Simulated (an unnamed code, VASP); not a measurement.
**One calculation of Be2SbP3, two programs**

File INCAR:

```
SYSTEM = Be2SbP3
  ALGO = Normal
  EDIFF = 1E-7
  EDIFFG = -0.04
  ENCUT = 600
  GGA = PE
  IBRION = 2
  ISIF = 3
  ISMEAR = 0
  LASPH = .True.
  LCHARG = .False.
  LREAL = .False.
  LWAVE = .False.
  NELM = 80
  NSW = 90
  PREC = Accurate
  SIGMA = 0.1
```

KPOINTS

```
k-points
0
Gamma
  4 4 4
  0 0 0
```

Contents of POSCAR:

```
Be2SbP3
1.0
    4.1404946300      0.0000000000      0.0000000000
    0.0000000000      4.1404946300      0.0000000000
    0.0000000000      0.0000000000      3.9088693400
Be Sb P
2 1 3
Direct
    0.0000000000      0.5000000000      0.0000000000
    0.5000000000      0.0000000000      0.0000000000
    0.5000000000      0.5000000000      0.5000000000
    0.0000000000      0.5000000000      0.5000000000
    0.5000000000      0.0000000000      0.5000000000
    0.5000000000      0.5000000000      0.0000000000
```

Input for the unnamed code:

```yaml
crystal:
  lattice:
    - [4.14049463, 0.0, 0.0]
    - [0.0, 4.14049463, 0.0]
    - [0.0, 0.0, 3.90886934]
  atoms:
    - { symbol: Be, position: [0.0, 0.5, 0.0] }
    - { symbol: Be, position: [0.5, 0.0, 0.0] }
    - { symbol: Sb, position: [0.5, 0.5, 0.5] }
    - { symbol: P, position: [0.0, 0.5, 0.5] }
    - { symbol: P, position: [0.5, 0.0, 0.5] }
    - { symbol: P, position: [0.5, 0.5, 0.0] }
basis:
  ecutwfc: 420
kpoints:
  mp_grid: { grid: [4, 4, 4] }
hamiltonian:
  xc: pbe
scf:
  occupations: { method: gaussian, width: 0.1 }
  lower_state_search: "off"
output:
  forces: true
  stress: true
  eigenvalues: true
relax:
  adjacent_minimum: "off"
  f_tol: 0.04
  max_steps: 70
  cell: { stress_tol: 0.4 }
```

Alike in both runs: task relaxation of cell and atoms; functional PBE; k mesh 4 × 4 × 4; occupations gaussian, width 0.1 eV; no spin polarisation.

|  | VASP | unnamed code |
| --- | --- | --- |
| version | VASP 6.6.1 | unnamed code |
| potentials or method | VASP PAW PBE potentials, release 64 (Be, Sb, P), cutoff 600 eV | scalar-relativistic, plane waves, PAW |
| valence electrons in the cell | 24 | 34 |

```tsv
	VASP	unnamed code	unnamed code less VASP
gap on the k mesh at the Fermi level, each at its own relaxed structure (eV)	none	none	-
relaxed volume (Å³/atom)	21.02	20.93	-0.088
relaxed length of the cell vector where the two differ most in proportion (Å)	5.116	5.105	-0.0116
```

A gap of «none» marks a metal or a gap that the smearing closes. VASP's potentials hold 24 valence electrons a cell and the unnamed code's 34, so a difference there can come from the potentials and not from the codes.

The k mesh is coarse, so the values compare programs but aren't converged. Spin-orbit coupling is off throughout. Noted on VASP's run: the volume moved by over 15 %.

Run times:

- unnamed code: 17 s of wall time on 1 thread of an Intel Xeon 6975P-C (Granite Rapids), started by `dft run input.yaml --threads 1 --pin off --max-ram 2560MiB --backend cpu --events-out ev --progress --plain --runs-dir out`.

Each run was timed once on a shared host, so it is rough. The unnamed code's time covers its whole relaxation, of 11 steps. The unnamed code was a development build. These times show the scale of the cost.
